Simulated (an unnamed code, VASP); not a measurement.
BaZrO3: VASP beside the unnamed code

INCAR

```
ALGO = Normal ; EDIFF = 1E-6
ENCUT = 1340 ; GGA = PE
GGA_COMPAT = False ; ISIF = 2
ISMEAR = 0 ; LASPH = True
LCHARG = False ; LREAL = False
LWAVE = False ; NBANDS = 28
NELM = 120 ; PREC = Accurate
SIGMA = 0.02
```

The input KPOINTS:

```
k-points
0
Gamma
  6 6 6
```

The input POSCAR:

```
BaZrO3
1.0
    4.1408698218      0.0000000000      0.0000000000
    0.0000000000      4.1408698218      0.0000000000
    0.0000000000      0.0000000000      4.1408698218
Ba Zr O
1 1 3
Direct
    0.0000000000      0.0000000000      0.0000000000
    0.5000000000      0.5000000000      0.5000000000
    0.0000000000      0.5000000000      0.5000000000
    0.5000000000      0.0000000000      0.5000000000
    0.5000000000      0.5000000000      0.0000000000
```

Input for the unnamed code:

```yaml
crystal:
  lattice:
    - [4.1408698218, 0.0, 0.0]
    - [0.0, 4.1408698218, 0.0]
    - [0.0, 0.0, 4.1408698218]
  atoms:
    - { symbol: Ba, position: [0.0, 0.0, 0.0] }
    - { symbol: Zr, position: [0.5, 0.5, 0.5] }
    - { symbol: O, position: [0.0, 0.5, 0.5] }
    - { symbol: O, position: [0.5, 0.0, 0.5] }
    - { symbol: O, position: [0.5, 0.5, 0.0] }
basis:
  ecutwfc: 420
kpoints:
  mp_grid: { grid: [6, 6, 6] }
hamiltonian:
  xc: pbe
scf:
  occupations: { method: gaussian, width: 0.02 }
output:
  forces: true
  stress: true
  eigenvalues: true
```

Alike in both runs: task single point; functional PBE; k mesh 6 × 6 × 6; occupations gaussian, width 0.02 eV; no spin polarisation.

|  | VASP | unnamed code |
| --- | --- | --- |
| version | VASP 6.6.1 | unnamed code |
| potentials or method | VASP PAW PBE potentials, release 64 (Ba_sv, Zr_sv, O_h) | scalar-relativistic, plane waves, PAW |
| plane-wave cutoff (eV) | 1340 | 420 |
| valence electrons in the cell | 40 | 40 |

```tsv
	VASP	unnamed code	unnamed code less VASP
gap on the k mesh at the Fermi level (eV)	3.27	3.32	+0.050
least direct gap on the mesh (eV)	3.45	3.47	+0.023
pressure (GPa)	11.7	10.6	-1.07
```

With one functional, cell and mesh, what is left measures potentials, basis and numerics.

Spin-orbit coupling is off throughout.

Time and hardware:

- unnamed code: 2.3 s of wall time on 2 threads of an Arm Neoverse N1, started by `dft run input.yaml --threads 2 --pin off --max-ram 5120MiB --backend cpu --events-out ev --progress --plain --runs-dir out`.

Each time is that of a single run on a host shared with other jobs, which can slow it. A time includes anything else that the run computed. The unnamed code was a development build. These times show the scale of the cost.
